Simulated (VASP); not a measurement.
# Li2O (Cm) in VASP: a series of runs

Li2O is run at these levels: LDA; tasks: single point.

Program: VASP 6.6.1. These are calculated values, not measurements. Logs are shortened: lines on timing, memory, paths and dates and some standing lists are left out, and cuts for length are marked.

### 1 The cell of the first run

It takes space group Cm (No. 8, monoclinic). The conventional cell has a = 4.493 Å, b = 4.493 Å, c = 3.177 Å, α = 90.00°, β = 135.00°, γ = 90.00°. Within 2.4 Å of Li (site symmetry 1) lie 4 O at 1.77 to 2.13 Å and 6 Li at 2.25 Å. O (site symmetry m) has 8 Li at 1.77 to 2.13 Å within 2.4 Å.

### 2 Single point, LDA (atoms displaced along several vibrational modes)

INCAR

```
PREC = Accurate
ENCUT = 750
EDIFF = 1E-6
ISMEAR = 0
SIGMA = 0.05
LREAL = F
LASPH = T
NELM = 120
ALGO = Normal
ISIF = 2
LWAVE = F
LCHARG = F
GGA = CA
NBANDS = 13
GGA_COMPAT = F
```

KPOINTS

```
Automatic mesh
0
Gamma
  10 10 10
```

POSCAR

```
Li2O
1.0
    0.0000000000      2.2467441969      2.2467441969
    2.2467441969      0.0000000000      2.2467441969
    2.2467441969      2.2467441969      0.0000000000
Li O
2 1
Direct
    0.2135472520      0.2552075354      0.2447924646
    0.7135472520      0.7552075354      0.7447924646
    0.0316247354     -0.0045178193      0.0045178193
```

Potentials or basis: VASP PAW LDA potentials, release 64 (Li_sv, O).

Started as:

```
cat potpaw_LDA.64/Li_sv/POTCAR potpaw_LDA.64/O/POTCAR > POTCAR
mpirun -np 1 vasp_std > vasp.out
```

OUTCAR:

```text
PREC = Accurate
   ENCUT = 750
   EDIFF = 1E-6
   ISMEAR = 0
   LREAL = F
   LASPH = T
   NELM = 120
   ISIF = 2
   GGA = CA

 ion  position               nearest neighbor table
   1  0.214  0.255  0.245-   3 1.77   3 1.93   3 1.98   3 2.13   2 2.25   2 2.25   2 2.25   2 2.25
                             2 2.25   2 2.25
   2  0.714  0.755  0.745-   3 1.77   3 1.93   3 1.98   3 2.13   1 2.25   1 2.25   1 2.25   1 2.25
                             1 2.25   1 2.25
   3  0.032  0.995  0.005-   2 1.77   1 1.77   2 1.93   1 1.93   1 1.98   2 1.98   2 2.13   1 2.13

  LATTYP: Found a face centered cubic cell.
 ALAT       =     4.4934883938

  Lattice vectors:

 A1 = (   0.0000000000,   2.2467441969,   2.2467441969)
 A2 = (   2.2467441969,   0.0000000000,   2.2467441969)
 A3 = (   2.2467441969,   2.2467441969,   0.0000000000)

Analysis of symmetry for initial positions (statically):
=====================================================================
 Subroutine PRICEL returns:
 Original cell was already a primitive cell.

 Routine SETGRP: Setting up the symmetry group for a
 face centered cubic supercell.

 Subroutine GETGRP returns: Found  2 space group operations
 (whereof  2 operations were pure point group operations)
 out of a pool of 48 trial point group operations.

The static configuration has the point symmetry C_1h.

Analysis of symmetry for dynamics (positions and initial velocities):
=====================================================================
 Subroutine PRICEL returns:
 Original cell was already a primitive cell.

 Routine SETGRP: Setting up the symmetry group for a
 face centered cubic supercell.

 Subroutine GETGRP returns: Found  2 space group operations
 (whereof  2 operations were pure point group operations)
 out of a pool of 48 trial point group operations.

The dynamic configuration has the point symmetry C_1h.

 Subroutine INISYM returns: Found  2 space group operations
 (whereof  2 operations are pure point group operations),
 and found     1 'primitive' translations

----------------------------------------------------------------------------------------

                                     Primitive cell

  volume of cell :      22.6825

  direct lattice vectors                    reciprocal lattice vectors
     0.000000000  2.246744197  2.246744197    -0.222544249  0.222544249  0.222544249
     2.246744197  0.000000000  2.246744197     0.222544249 -0.222544249  0.222544249
     2.246744197  2.246744197  0.000000000     0.222544249  0.222544249 -0.222544249

  length of vectors
     3.177376114  3.177376114  3.177376114     0.385457946  0.385457946  0.385457946

  position of ions in fractional coordinates (direct lattice)
     0.213547252  0.255207535  0.244792465
     0.713547252  0.755207535  0.744792465
     0.031624735  0.995482181  0.004517819

  ion indices of the primitive-cell ions
   primitive index   ion index
                 1           1
                 2           2
                 3           3

----------------------------------------------------------------------------------------

 KPOINTS: Automatic mesh

Automatic generation of k-mesh.
 Grid dimensions read from file:
 generate k-points for:   10   10   10

 Generating k-lattice:

  Cartesian coordinates                     Fractional coordinates (reciprocal lattice)
    -0.022254425  0.022254425  0.022254425     0.100000000  0.000000000  0.000000000
     0.022254425 -0.022254425  0.022254425     0.000000000  0.100000000  0.000000000
     0.022254425  0.022254425 -0.022254425     0.000000000  0.000000000  0.100000000

  Length of vectors
     0.038545795  0.038545795  0.038545795

  Shift w.r.t. Gamma in fractional coordinates (k-lattice)
     0.000000000  0.000000000  0.000000000

 Subroutine IBZKPT returns following result:
 ===========================================

 Found    282 irreducible k-points:

 Following reciprocal coordinates:
            Coordinates               Weight
  0.000000  0.000000  0.000000      1.000000
  0.100000  0.000000  0.000000      4.000000
  0.000000  0.100000  0.000000      4.000000
  0.200000  0.000000  0.000000      4.000000
  0.000000  0.200000  0.000000      4.000000
  0.300000  0.000000  0.000000      4.000000
[... 16 lines left out ...]
  0.100000  0.000000  0.300000      4.000000
  0.100000  0.100000 -0.200000      4.000000
 [... further k-points ...]
   k-points           NKPTS =    282   k-points in BZ     NKDIM =    282   number of bands    NBANDS=     13
   number of dos      NEDOS =    301   number of ions     NIONS =      3
   total plane-waves  NPLWV =  21952
   dimension x,y,z NGX =    28 NGY =   28 NGZ =   28
   dimension x,y,z NGXF=    56 NGYF=   56 NGZF=   56
   ions per type =               2   1
   NGX,Y,Z   is equivalent  to a cutoff of  14.65, 14.65, 14.65 a.u.
   NGXF,Y,Z  is equivalent  to a cutoff of  29.30, 29.30, 29.30 a.u.
 SYSTEM =  unknown system
[... 73 lines left out ...]
      8      13.6659      0.00000
      9      13.9323      0.00000
     10      13.9952      0.00000
     11      21.0952      0.00000
     12      21.1384      0.00000
     13      21.1957      0.00000

 k-point     2 :       0.1000    0.0000    0.0000
  band No.  band energies     occupation
      1     -40.1170      2.00000
      2     -39.6564      2.00000
      3     -13.5941      2.00000
      4       1.1376      2.00000
      5       1.4587      2.00000
      6       1.5772      2.00000
      7       7.6545      0.00000
      8      13.7044      0.00000
      9      13.8678      0.00000
     10      14.3561      0.00000
     11      20.0365      0.00000
     12      20.0586      0.00000
     13      21.5281      0.00000

 k-point     3 :       0.0000    0.1000    0.0000
  band No.  band energies     occupation
      1     -40.1170      2.00000
      2     -39.6564      2.00000
      3     -13.5933      2.00000
      4       1.1455      2.00000
      5       1.4639      2.00000
      6       1.5586      2.00000
      7       7.6714      0.00000
      8      13.3974      0.00000
      9      14.0042      0.00000
     10      14.5224      0.00000
     11      20.0438      0.00000
     12      20.0796      0.00000
     13      21.5211      0.00000

 k-point     4 :       0.2000    0.0000    0.0000
  band No.  band energies     occupation
      1     -40.0770      2.00000
      2     -39.6856      2.00000
      3     -13.5494      2.00000
      4       0.3467      2.00000
      5       1.3308      2.00000
      6       1.4391      2.00000
      7       8.3014      0.00000
      8      13.6524      0.00000
      9      14.1520      0.00000
     10      14.5852      0.00000
     11      18.9678      0.00000
     12      19.1377      0.00000
     13      22.5461      0.00000

 k-point     5 :       0.0000    0.2000    0.0000
  band No.  band energies     occupation
      1     -40.0770      2.00000
      2     -39.6856      2.00000
      3     -13.5466      2.00000
      4       0.3458      2.00000
      5       1.3355      2.00000
      6       1.4217      2.00000
      7       8.3449      0.00000
      8      13.2366      0.00000
      9      14.2603      0.00000
     10      14.8114      0.00000
     11      19.0293      0.00000
     12      19.2723      0.00000
     13      22.4937      0.00000
[... 257 lines left out ...]
 k-point    22 :       0.0000    0.3000    0.1000
  band No.  band energies     occupation
      1     -40.0300      2.00000
      2     -39.7206      2.00000
      3     -13.5027      2.00000
      4      -0.2016      2.00000
      5       1.0252      2.00000
      6       1.2922      2.00000
      7       8.8020      0.00000
      8      13.2988      0.00000
      9      13.8565      0.00000
     10      15.5665      0.00000
     11      17.5081      0.00000
     12      21.0991      0.00000
     13      23.5575      0.00000

 k-point    23 :       0.1000    0.0000    0.3000
  band No.  band energies     occupation
      1     -40.0308      2.00000
      2     -39.7200      2.00000
      3     -13.4895      2.00000
      4      -0.2476      2.00000
      5       0.9986      2.00000
      6       1.2924      2.00000
      7       8.8939      0.00000
      8      13.2128      0.00000
      9      14.1002      0.00000
     10      15.2120      0.00000
     11      17.7628      0.00000
     12      20.8898      0.00000
     13      23.7593      0.00000

 k-point    24 :       0.1000    0.1000   -0.2000
  band No.  band energies     occupation
      1     -40.0305      2.00000
      2     -39.7202      2.00000
      3     -13.4949      2.00000
      4      -0.2345      2.00000
      5       1.0198      2.00000
      6       1.2897      2.00000
      7       8.8688      0.00000
      8      13.1663      0.00000
      9      14.0173      0.00000
     10      15.3432      0.00000
     11      17.7829      0.00000
     12      20.8979      0.00000
     13      23.7254      0.00000

 [... further k-points ...]

------------------------ aborting loop because EDIFF is reached ----------------------------------------

  FORCE on cell =-STRESS in cart. coord.  units (eV):
  Direction    XX          YY          ZZ          XY          YZ          ZX
  --------------------------------------------------------------------------------------
  -------------------------------------------------------------------------------------
  Total        0.5810106      0.2709399      0.3898430      0.0000000      0.4308528      0.0000000
  in kB       41.0396627     19.1378282     27.5365460      0.0000000     30.4332669      0.0000000
  external PRESSURE =      29.2380123 kB  Pullay stress =       0.0000000 kB

 VOLUME and BASIS-vectors are now :
 -----------------------------------------------------------------------------
  energy-cutoff  :      750.00
  volume of cell :       22.68
      direct lattice vectors                 reciprocal lattice vectors
     0.000000000  2.246744197  2.246744197    -0.222544249  0.222544249  0.222544249
     2.246744197  0.000000000  2.246744197     0.222544249 -0.222544249  0.222544249
     2.246744197  2.246744197  0.000000000     0.222544249  0.222544249 -0.222544249

 POSITION                                       TOTAL-FORCE (eV/Angst)
 -----------------------------------------------------------------------------------
      1.12337      1.02977      1.05317         0.307136      0.594975      0.476982
      3.37012      3.27652      3.29992        -0.307136      0.594975      0.476982
      2.24674      0.08120      2.30765         0.000000     -1.189951     -0.953964
 -----------------------------------------------------------------------------------
    total drift:                               -0.000002      0.000012     -0.000253

  FREE ENERGIE OF THE ION-ELECTRON SYSTEM (eV)
  ---------------------------------------------------
  free  energy   TOTEN  =       -15.6008756943 eV

  energy  without entropy=      -15.6008756943  energy(sigma->0) =      -15.60087569
```

Wall time 64 s (1 thread of AMD EPYC 9R45 (Zen 5), shared host); peak memory 0.2 GiB.

Results:

```yaml
Free_energy: -15.6009 eV
Pressure: 2.9 GPa
Largest_force: 1.525 eV/Å
Band_gap_on_the_k_mesh: 4.83 eV (least direct gap 5.77 eV)
```

Forces on the atoms (eV/Å):
```
Li   0.307  0.595  0.477
Li  -0.307  0.595  0.477
O    0.000 -1.190 -0.954
```

Stress tensor (GPa, compression positive):
```
4.10 0.00 0.00
0.00 1.91 3.04
0.00 3.04 2.75
```

Caveat: the cell differs from its parent crystal (atoms displaced along several vibrational modes); forces of over 1 eV/Å act on the atoms, so gaps and moduli don't describe the material at rest.

### 3 Single point, LDA (atoms displaced along several vibrational modes)

INCAR

```
SYSTEM = Li2O
  PREC = Accurate
  ENCUT = 750
  EDIFF = 1E-6
  ISMEAR = 0
  SIGMA = 0.05
  LREAL = .False.
  LASPH = .True.
  NELM = 120
  ALGO = Normal
  ISIF = 2
  LWAVE = .False.
  LCHARG = .False.
  NBANDS = 13
  GGA_COMPAT = .False.
```

KPOINTS

```
regular mesh
0
Gamma
  10 10 10
  0 0 0
```

POSCAR

```
Li2O
1.0
    0.0000000000      2.2467441969      2.2467441969
    2.2467441969      0.0000000000      2.2467441969
    2.2467441969      2.2467441969      0.0000000000
Li O
2 1
Direct
    0.2031321812      0.2552075354      0.2447924646
    0.7031321812      0.7552075354      0.7447924646
    0.0406603741     -0.0045178193      0.0045178193
```

Potentials or basis: VASP PAW LDA potentials, release 64 (Li_sv, O).

Started as:

```
cat potpaw_LDA.64/Li_sv/POTCAR potpaw_LDA.64/O/POTCAR > POTCAR
mpirun -np 1 vasp_std > vasp.out
```

It took 66 s on 1 thread of AMD EPYC 9R45 (Zen 5), shared host; peak memory 0.2 GiB.

It converged, with:

* Free energy: -15.4906 eV
* Pressure: 5.1 GPa
* Largest force: 2.072 eV/Å
* Band gap on the k mesh: 4.76 eV (least direct gap 5.71 eV)

Forces on the atoms (eV/Å):
```
Li   0.528  0.783  0.679
Li  -0.528  0.783  0.679
O    0.000 -1.565 -1.358
```

Stress tensor (GPa, compression positive):
```
7.26 0.00 0.00
0.00 3.44 4.99
0.00 4.99 4.54
```

Levels at points of the mesh, in eV from the valence-band top:
```csv
k point,band 4,band 5,band 6,band 7,band 8,band 9
"(0.00, 0.00, 0.00)",-0.24,-0.20,0.00,5.71,12.02,12.46
"(0.50, 0.00, 0.00)",-2.99,-0.65,-0.52,9.39,10.32,12.18
"(0.00, 0.50, 0.00)",-3.02,-0.65,-0.52,9.52,9.91,12.25
"(0.50, 0.50, 0.00)",-1.78,-1.59,-1.56,5.01,12.81,14.31
"(0.00, 0.50, 0.50)",-1.64,-1.60,-1.35,4.76,12.55,14.05
"(0.50, 0.00, 0.50)",-1.85,-1.65,-1.63,5.14,13.19,14.24
```

Caveat: the cell differs from its parent crystal (atoms displaced along several vibrational modes); the cell stands under pressure; forces of over 1 eV/Å act on the atoms, so gaps and moduli don't describe the material at rest. A k mesh can miss the band edges.

### 4 Single point, LDA (atoms displaced along several vibrational modes)

INCAR

```
PREC = Accurate
ENCUT = 750
EDIFF = 1E-6
ISMEAR = 0
SIGMA = 0.05
LREAL = False
LASPH = True
NELM = 120
ALGO = Normal
ISIF = 2
LWAVE = False
LCHARG = False
NBANDS = 13
GGA_COMPAT = False
```

KPOINTS

```
Automatic mesh
0
Gamma
  10 10 10
```

POSCAR

```
Li2O
1.0
    0.0000000000      2.2467441969      2.2467441969
    2.2467441969      0.0000000000      2.2467441969
    2.2467441969      2.2467441969      0.0000000000
Li O
2 1
Direct
    0.2239623229      0.2552075354      0.2447924646
    0.7239623229      0.7552075354      0.7447924646
    0.0225890967     -0.0045178193      0.0045178193
```

Started as:

```
cat potpaw_LDA.64/Li_sv/POTCAR potpaw_LDA.64/O/POTCAR > POTCAR
mpirun -np 1 vasp_std > vasp.out
```

It took 63 s on 1 thread of AMD EPYC 9R45 (Zen 5), shared host; peak memory 0.2 GiB.

It converged, with:

- Free energy: -15.6793 eV
- Pressure: 1.3 GPa
- Largest force: 1.049 eV/Å
- Band gap on the k mesh: 4.88 eV (least direct gap 5.83 eV)

Forces on the atoms (eV/Å):
```
Li   0.150  0.430  0.301
Li  -0.150  0.430  0.301
O    0.000 -0.859 -0.602
```

Stress tensor (GPa, compression positive):
```
1.90 0.00 0.00
0.00 0.78 1.54
0.00 1.54 1.37
```

Levels at points of the mesh, in eV from the valence-band top:
| k point | band 2 | band 3 | band 4 | band 5 | band 6 | band 7 | band 8 | band 9 | band 10 | band 11 |
| --- | --- | --- | --- | --- | --- | --- | --- | --- | --- | --- |
| (0.00, 0.00, 0.00) | -41.28 | -15.24 | -0.09 | -0.07 | 0.00 | 5.83 | 12.04 | 12.18 | 12.21 | 19.53 |
| (0.50, 0.00, 0.00) | -41.50 | -15.03 | -3.01 | -0.56 | -0.51 | 9.55 | 10.45 | 12.20 | 12.23 | 18.44 |
| (0.00, 0.50, 0.00) | -41.50 | -15.03 | -3.02 | -0.56 | -0.52 | 9.59 | 10.32 | 12.22 | 12.26 | 18.53 |
| (0.50, 0.50, 0.00) | -41.41 | -15.00 | -1.69 | -1.58 | -1.57 | 4.95 | 13.47 | 14.13 | 15.38 | 17.12 |
| (0.00, 0.50, 0.50) | -41.41 | -15.02 | -1.65 | -1.59 | -1.51 | 4.88 | 13.36 | 14.05 | 15.45 | 17.33 |
| (0.50, 0.00, 0.50) | -41.41 | -14.98 | -1.73 | -1.61 | -1.61 | 5.02 | 13.77 | 14.09 | 15.29 | 16.84 |

Caveat: the cell differs from its parent crystal (atoms displaced along several vibrational modes); forces of over 1 eV/Å act on the atoms, so gaps and moduli don't describe the material at rest. A k mesh can miss the band edges.

### 5 Single point, LDA

INCAR

```
SYSTEM = Li2O
ALGO = Normal ; EDIFF = 1E-6
ENCUT = 750 ; GGA_COMPAT = .FALSE.
ISIF = 2 ; ISMEAR = 0
ISYM = 0 ; LASPH = .TRUE.
LCHARG = .TRUE. ; LELF = .TRUE.
LREAL = .FALSE. ; LVHAR = .TRUE.
LWAVE = .FALSE. ; NBANDS = 13
NELM = 120 ; PREC = Accurate
SIGMA = 0.05
```

KPOINTS

```
k-points
0
G
  10 10 10
  0 0 0
```

POSCAR

```
Li2O
1.0
    0.0000000000      2.2467441969      2.2467441969
    2.2467441969      0.0000000000      2.2467441969
    2.2467441969      2.2467441969      0.0000000000
Li O
2 1
Direct
    0.2083397166      0.2604150709      0.2395849291
    0.7083397166      0.7604150709      0.7395849291
    0.0361425548     -0.0090356387      0.0090356387
```

Started as:

```
cat potpaw_LDA.64/Li_sv/POTCAR potpaw_LDA.64/O/POTCAR > POTCAR
mpirun -np 1 vasp_std > vasp.out
```

Wall time 2 min (1 thread of AMD EPYC 9R45 (Zen 5), shared host); peak memory 0.28 GiB.

Results (log left out):

```yaml
Free_energy: -15.5427 eV
Pressure: 4.1 GPa
Largest_force: 1.795 eV/Å
Band_gap_on_the_k_mesh: 4.78 eV (least direct gap 5.73 eV)
```

Forces on the atoms (eV/Å):
```
Li   0.390  0.737  0.512
Li  -0.390  0.737  0.512
O    0.000 -1.473 -1.025
```

Stress tensor (GPa, compression positive):
```
5.74 0.00 0.00
0.00 2.28 3.77
0.00 3.77 4.22
```

Levels at points of the mesh, in eV from the valence-band top:
| k point | band 3 | band 4 | band 5 | band 6 | band 7 | band 8 | band 9 | band 10 |
| --- | --- | --- | --- | --- | --- | --- | --- | --- |
| (0.00, 0.00, 0.00) | -15.25 | -0.22 | -0.19 | 0.00 | 5.73 | 12.03 | 12.38 | 12.45 |
| (0.50, 0.00, 0.00) | -15.07 | -3.00 | -0.65 | -0.52 | 9.43 | 10.32 | 12.18 | 12.24 |
| (0.00, 0.50, 0.00) | -15.06 | -3.03 | -0.65 | -0.52 | 9.52 | 10.01 | 12.22 | 12.33 |
| (0.00, 0.00, 0.50) | -15.06 | -3.03 | -0.65 | -0.52 | 9.52 | 10.01 | 12.22 | 12.33 |
| (0.50, 0.50, 0.50) | -15.07 | -3.00 | -0.65 | -0.52 | 9.43 | 10.32 | 12.18 | 12.24 |
| (0.50, 0.50, 0.00) | -15.05 | -1.73 | -1.57 | -1.54 | 4.92 | 12.78 | 14.29 | 15.01 |
| (0.00, 0.50, 0.50) | -15.09 | -1.65 | -1.60 | -1.40 | 4.78 | 12.65 | 14.10 | 15.14 |
| (0.50, 0.00, 0.50) | -14.99 | -1.86 | -1.67 | -1.66 | 5.16 | 13.51 | 14.16 | 14.78 |

Caveat: the cell stands under pressure; forces of over 1 eV/Å act on the atoms, so gaps and moduli don't describe the material at rest.

### 6 Overview

| cell | gap on the mesh (eV) | pressure (GPa) | largest force (eV/Å) |
| --- | --- | --- | --- |
| as given, atomic positions A | 4.83 | 2.9 | 1.53 |
| as given, atomic positions B | 4.76 | 5.1 | 2.07 |
| as given, atomic positions C | 4.88 | 1.3 | 1.05 |
| as given, atomic positions D | 4.78 | 4.1 | 1.79 |

Alike in all rows: task single point; level LDA; potentials or basis VASP PAW LDA potentials, release 64 (Li_sv, O); no spin polarisation; k mesh 10 × 10 × 10; cutoff (eV) 750; smearing gaussian 0.05 eV.

Caveats: forces of over 1 eV/Å act on the atoms, so gaps and moduli don't describe the material at rest; the cell stands under pressure (at least some runs).

Total energies depend on the potentials used, so only differences within one code and one set of settings carry meaning.
